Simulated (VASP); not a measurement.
ScPd3:

```
Sc Pd
1.0
     3.98000    0.00000    0.00000
     0.00000    3.98000    0.00000
     0.00000    0.00000    3.98000
Sc Pd
1 3
Direct
  0.00000 0.00000 0.00000
  0.00000 0.50000 0.50000
  0.50000 0.00000 0.50000
  0.50000 0.50000 0.00000
```

| Property | Result |
| --- | --- |
| Program | VASP 6.6.1 |
| Task | relaxation of cell and atoms |
| Functional | LDA |
| Potentials or basis | VASP PAW LDA potentials, release 64 (Sc_sv, Pd) |
| Cutoff | 500 eV |
| k mesh | 6 × 6 × 6 |
| Occupations | gaussian, width 0.05 eV |
| Spin | no spin polarisation |

At the start: pressure -9.0 GPa; volume 15.76 Å³/atom.

Q: Where does the relaxation end?

A: Over 3 steps the energy falls by 25.1 meV/atom and the volume is 14.93 Å³/atom (-5.3 %); space group Pm-3m (No. 221, to 0.1 Å) before and after.

Step by step:
```tsv
step	energy change (eV)	largest force (eV/Å)	pressure (GPa)	volume (Å³)
1	0.0000	0.0000	-8.96	63.04
2	0.1067	0.0000	16.60	55.34
3	-0.1003	0.0000	-0.18	59.70
```

Final structure:
```xyz
4
Lattice="3.9084 0.0000 0.0000 0.0000 3.9084 0.0000 0.0000 0.0000 3.9084" Properties=species:S:1:pos:R:3 pbc="T T T"
Sc    0.0000    0.0000    0.0000
Pd    0.0000    1.9542    1.9542
Pd    1.9542    0.0000    1.9542
Pd    1.9542    1.9542    0.0000
```

Timing: the LDA cell relaxation behind this (4 atoms in its input) needed 3 min on one MPI rank of Intel Xeon (Emerald Rapids). Launch command: `mpirun -np 1 vasp_std > vasp.out`. The host was shared, so the time is rough.
